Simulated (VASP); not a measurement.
# PtS2 in VASP: a series of runs

Runs on PtS2. Level: PBEsol. Tasks: single point, relaxation of the atoms.

All numbers are computed with VASP 6.6.1; they aren't measurements. Logs are shortened: lines on timing, memory, paths and dates and some standing lists are left out, and cuts for length are marked.

### 1 The cell of the first run

The cell holds a slab with vacuum, 3 atoms: a = 3.677 Å, b = 3.677 Å, c = 18.000 Å, α = 90.00°, β = 90.00°, γ = 120.00°.

### 2 Single point, PBEsol

Input file INCAR:

```
PREC = Accurate
ENCUT = 400
EDIFF = 1E-6
ISMEAR = -1
SIGMA = 0.05
LREAL = False
LASPH = True
NELM = 120
ALGO = Normal
ISIF = 2
LWAVE = False
LCHARG = False
GGA = PS
NBANDS = 18
GGA_COMPAT = False
NELMDL = -8
```

Input file KPOINTS:

```
Automatic mesh
0
Gamma
  9 9 1
```

Input file POSCAR:

```
PtS2
1.0
    3.6773165348      0.0000000000      0.0000000000
   -1.8386582674      3.1846495369      0.0000000000
    0.0000000000      0.0000000000     18.0000000000
Pt S
1 2
Direct
    0.0000000000      0.0000000000      0.5000000000
    0.3333330000      0.6666670000      0.5630090000
    0.6666670000      0.3333330000      0.4369910000
```

Potentials or basis: VASP PAW PBE potentials, release 64 (Pt, S).

Command:

```sh
> cat potpaw_PBE.64/Pt/POTCAR potpaw_PBE.64/S/POTCAR > POTCAR
> mpirun -np 1 vasp_std > vasp.out
```

OUTCAR:

```text
PREC = Accurate
   ENCUT = 400
   EDIFF = 1E-6
   ISMEAR = -1
   LREAL = False
   LASPH = True
   NELM = 120
   ISIF = 2
   GGA = PS
   NELMDL = -8

 ion  position               nearest neighbor table
   1  0.000  0.000  0.500-   2 2.41   3 2.41   3 2.41   2 2.41   3 2.41   2 2.41
   2  0.333  0.667  0.563-   1 2.41   1 2.41   1 2.41
   3  0.667  0.333  0.437-   1 2.41   1 2.41   1 2.41

  LATTYP: Found a hexagonal cell.
 ALAT       =     3.6773165348
 C/A-ratio  =     4.8948737020

  Lattice vectors:

 A1 = (   3.6773165348,   0.0000000000,   0.0000000000)
 A2 = (  -1.8386582674,   3.1846495369,   0.0000000000)
 A3 = (   0.0000000000,   0.0000000000,  18.0000000000)

Analysis of symmetry for initial positions (statically):
=====================================================================
 Subroutine PRICEL returns:
 Original cell was already a primitive cell.

 Routine SETGRP: Setting up the symmetry group for a
 hexagonal supercell.

 Subroutine GETGRP returns: Found 12 space group operations
 (whereof 12 operations were pure point group operations)
 out of a pool of 24 trial point group operations.

The static configuration has the point symmetry D_3d.

Analysis of symmetry for dynamics (positions and initial velocities):
=====================================================================
 Subroutine PRICEL returns:
 Original cell was already a primitive cell.

 Routine SETGRP: Setting up the symmetry group for a
 hexagonal supercell.

 Subroutine GETGRP returns: Found 12 space group operations
 (whereof 12 operations were pure point group operations)
 out of a pool of 24 trial point group operations.

The dynamic configuration has the point symmetry D_3d.

 Subroutine INISYM returns: Found 12 space group operations
 (whereof 12 operations are pure point group operations),
 and found     1 'primitive' translations

----------------------------------------------------------------------------------------

                                     Primitive cell

  volume of cell :     210.7974

  direct lattice vectors                    reciprocal lattice vectors
     3.677316535  0.000000000  0.000000000     0.271937428  0.157003147  0.000000000
    -1.838658267  3.184649537  0.000000000     0.000000000  0.314006294  0.000000000
     0.000000000  0.000000000 18.000000000     0.000000000  0.000000000  0.055555556

  length of vectors
[... 68 lines left out ...]
   LASPH  =      T    aspherical Exc in radial PAW
   ENCUT  =  400.0 eV  29.40 Ry    5.42 a.u.   6.00  6.00 29.35*2*pi/ulx,y,z
   NELM   =    120;   NELMIN=  2; NELMDL= -8     # of ELM steps
   EDIFF  = 0.1E-05   stopping-criterion for ELM
   LREAL  =      F    real-space projection
   EDIFFG = 0.1E-04   stopping-criterion for IOM
   NSW    =      0    number of steps for IOM
   IBRION =     -1    ionic relax: 0-MD 1-quasi-New 2-CG
   NFREE  =      0    steps in history (QN), initial steepest desc. (CG)
   ISIF   =      2    stress and relaxation
   ISYM   =      2    0-nonsym 1-usesym 2-fastsym
   POTIM  = 0.5000    time-step for ionic-motion
   TEBEG  =    0.0;   TEEND  =   0.0 temperature during run
   PSTRESS=    0.0 pullay stress
   NELECT =      22.0000    total number of electrons
   NUPDOWN=      -1.0000    fix difference up-down
   EMIN   =  10.00;   EMAX   =-10.00  energy-range for DOS
   EFERMI =   0.00;   METHOD = LEGACY
   ISMEAR =    -1;   SIGMA  =   0.05  broadening in eV -4-tet -1-fermi 0-gaus
   EFERMI_NEDOS =   21; number of points for ismear=-14 and -15
   IALGO  =     38    algorithm
   IMIX   =      4    mixing-type and parameters
     AMIX     =   0.40;   BMIX     =  1.00
     AMIX_MAG =   1.60;   BMIX_MAG =  1.00
  volume/ion in A,a.u.               =      70.27       474.18
  Fermi-wavevector in a.u.,A,eV,Ry     =   0.770774  1.456553  8.083130  0.594093
  Thomas-Fermi vector in A             =   1.872051
   LORBIT       =      0    0 simple, 1 ext, 2 COOP (PROOUT), +10 PAW based schemes
   GGA     = PS    functional components
   LHFCALC =     F    Hartree Fock is set to
   AEXX    =    0.0000 exact exchange contribution
   IVDW    =     0    specifies the selected vdW correction
   LEPSILON=     F    determine dielectric tensor
   LRPA    =     F    only Hartree local field effects (RPA)
 non-spin polarized calculation
  energy-cutoff  :      400.00
  volume of cell :      210.80
 maximum number of plane-waves:      3894
 NGX is ok and might be reduce to    24
   NGX = 11   NGY = 11   NGZ = 59

 number of electron      22.0000011 magnetization

 Free energy of the ion-electron system (eV)
  ---------------------------------------------------
  ext. energy  EPLUGINS =         0.00000000
  ---------------------------------------------------
  free energy    TOTEN  =       -16.81652338 eV

  energy without entropy =      -16.81652332  energy(sigma->0) =      -16.81652335

 E-fermi :  -2.3074     XC(G=0):  -3.4922

 val. band max:       -3.1232179296   @ k =   0.2222   0.1111   0.0000
 cond. band min:      -1.5468735839   @ k =   0.2222   0.0000   0.0000
 fundamental gap:      1.5763443457
 Fermi energy:        -2.3074471614

 k-point     1 :       0.0000    0.0000    0.0000
  band No.  band energies     occupation
      1     -17.2373      2.00000
      2     -14.7025      2.00000
      3      -8.9806      2.00000
      4      -8.9806      2.00000
      5      -8.0834      2.00000
      6      -6.0661      2.00000
[... 229 lines left out ...]
      5      -8.3024      2.00000
      6      -6.6027      2.00000
[... 10 lines left out ...]
     17       5.9251      0.00000
     18       5.9251      0.00000

------------------------ aborting loop because EDIFF is reached ----------------------------------------

  FORCE on cell =-STRESS in cart. coord.  units (eV):
  Direction    XX          YY          ZZ          XY          YZ          ZX
  --------------------------------------------------------------------------------------
  -------------------------------------------------------------------------------------
  Total       -3.0540275     -3.0540275     -0.0135350      0.0000000      0.0000000     -0.0000000
  in kB      -23.2123101    -23.2123101     -0.1028737      0.0000000      0.0000000     -0.0000000
  external PRESSURE =     -15.5091646 kB  Pullay stress =       0.0000000 kB

 VOLUME and BASIS-vectors are now :
 -----------------------------------------------------------------------------
  energy-cutoff  :      400.00
  volume of cell :      210.80
      direct lattice vectors                 reciprocal lattice vectors
     3.677316535  0.000000000  0.000000000     0.271937428  0.157003147  0.000000000
    -1.838658267  3.184649537  0.000000000     0.000000000  0.314006294  0.000000000
     0.000000000  0.000000000 18.000000000     0.000000000  0.000000000  0.055555556

 POSITION                                       TOTAL-FORCE (eV/Angst)
 -----------------------------------------------------------------------------------
      0.00000      0.00000      9.00000        -0.000000      0.000000      0.000000
     -0.00000      2.12310     10.13416         0.000000     -0.000000      0.003316
      1.83866      1.06155      7.86584        -0.000000      0.000000     -0.003316
 -----------------------------------------------------------------------------------
    total drift:                               -0.000000     -0.000000      0.000000

  FREE ENERGIE OF THE ION-ELECTRON SYSTEM (eV)
  ---------------------------------------------------
  free  energy   TOTEN  =       -16.8165233843 eV

  energy  without entropy=      -16.8165233162  energy(sigma->0) =      -16.81652335
```

OSZICAR:

```text
N       E                     dE             d eps       ncg     rms          rms(c)
DAV:   1     0.137717749648E+03    0.13772E+03   -0.69392E+03   432   0.751E+02
DAV:   2    -0.521803375315E+01   -0.14294E+03   -0.13635E+03   620   0.159E+02
DAV:   3    -0.179423257336E+02   -0.12724E+02   -0.12599E+02   528   0.582E+01
[... 12 lines left out ...]
DAV:  16    -0.168165261969E+02    0.42458E-04   -0.62723E-05   578   0.434E-02    0.815E-02
DAV:  17    -0.168165225357E+02    0.36611E-05   -0.68379E-06   550   0.132E-02    0.571E-02
DAV:  18    -0.168165208457E+02    0.16900E-05   -0.25702E-06   458   0.773E-03    0.339E-02
DAV:  19    -0.168165231169E+02   -0.22712E-05   -0.11312E-05   490   0.158E-02    0.618E-03
DAV:  20    -0.168165233843E+02   -0.26740E-06   -0.24370E-07   464   0.320E-03
   1 F= -.16816523E+02 E0= -.16816523E+02  d E =-.680760E-07
```

It took 45 s on 1 thread of Intel Xeon 8259CL, shared host; peak memory 0.24 GiB.

What came out:

```
Free energy            : -16.8165 eV
Largest force          : 0.003 eV/Å
Band gap on the k mesh : 1.58 eV (least direct gap 1.59 eV)
```

Forces in eV/Å, atoms in the order of the input:
```
Pt   0.000  0.000  0.000
S    0.000  0.000  0.003
S    0.000  0.000 -0.003
```

Caveat: there is no dipole correction, which matters where the two faces differ; the PAW data sets were made with another functional, which shifts forces and pressure a little; spin-orbit coupling is left out, which moves the levels of the heavy elements.

### 3 Relaxation of the atoms, PBEsol

Input file INCAR:

```
SYSTEM = PtS2
PREC     = Accurate       ! precision mode
ENCUT    = 450            ! plane-wave cutoff, eV
EDIFF    = 1E-7           ! SCF threshold, eV
ISMEAR   = -1             ! smearing method
SIGMA    = 0.05           ! smearing width, eV
LREAL    = .False.        ! projectors in reciprocal space
LASPH    = .True.         ! aspherical terms in the spheres
NELM     = 120            ! most SCF steps
ALGO     = Normal         ! electronic algorithm
ISIF     = 2              ! what is computed and relaxed
LWAVE    = .False.        ! write WAVECAR
LCHARG   = .False.        ! write CHGCAR
GGA      = PS             ! functional
IBRION   = 2              ! ionic algorithm
NSW      = 100            ! ionic steps
EDIFFG   = -0.03          ! ionic threshold
GGA_COMPAT= .False.      
NELMIN   = 4            
NELMDL   = -8
```

Input file KPOINTS:

```
Automatic mesh
0
Gamma
  9 9 1
  0 0 0
```

Input file POSCAR:

```
PtS2
1.0
    3.6773160000      0.0000000000      0.0000000000
   -1.8386580000      3.1846500000      0.0000000000
    0.0000000000      0.0000000000     18.0000000000
Pt S
1 2
Direct
    0.0000000000      0.0000000000      0.5000000000
    0.3333330000      0.6666670000      0.5676030000
    0.6666670000      0.3333330000      0.4323970000
```

Potentials or basis: VASP PAW PBE potentials, release 64 (Pt, S).

Command:

```sh
> cat potpaw_PBE.64/Pt/POTCAR potpaw_PBE.64/S/POTCAR > POTCAR
> mpirun -np 1 vasp_std > vasp.out
```

Run time: 3.1 min. Hardware: 1 thread of Intel Xeon 8259CL, shared host; peak memory 0.32 GiB.

Results (log left out):

```yaml
Free_energy: -16.8167 eV
Energy_gained_by_relaxing: 25.6 meV/atom
Ionic_steps: 3
Largest_force_after_relaxing: 0.004 eV/Å
Band_gap_on_the_k_mesh: 1.58 eV (least direct gap 1.59 eV)
```

Forces on the atoms (eV/Å):
```
Pt   0.000  0.000  0.000
S    0.000  0.000 -0.004
S    0.000  0.000  0.004
```

Step by step:
```tsv
step	energy change (eV)	largest force (eV/Å)	pressure (GPa)
1	0.0000	0.9181	-3.01
2	-0.0602	0.4358	-2.25
3	-0.0769	0.0045	-1.56
```

Final structure:
```xyz
3
Lattice="3.6773 0.0000 0.0000 -1.8387 3.1846 0.0000 0.0000 0.0000 18.0000" Properties=species:S:1:pos:R:3 pbc="T T T"
Pt    0.0000    0.0000    9.0000
S     0.0000    2.1231   10.1348
S     1.8387    1.0615    7.8652
```

Levels at points of the mesh, in eV from the valence-band top:
```tsv
k point	band 7	band 8	band 9	band 10	band 11	band 12	band 13	band 14	band 15
(0.00, 0.00, 0.00)	-2.94	-0.66	-0.62	-0.55	-0.55	3.07	3.07	5.27	5.64
```

Caveat: there is no dipole correction, which matters where the two faces differ; the PAW data sets were made with another functional, which shifts forces and pressure a little; spin-orbit coupling is left out, which moves the levels of the heavy elements.
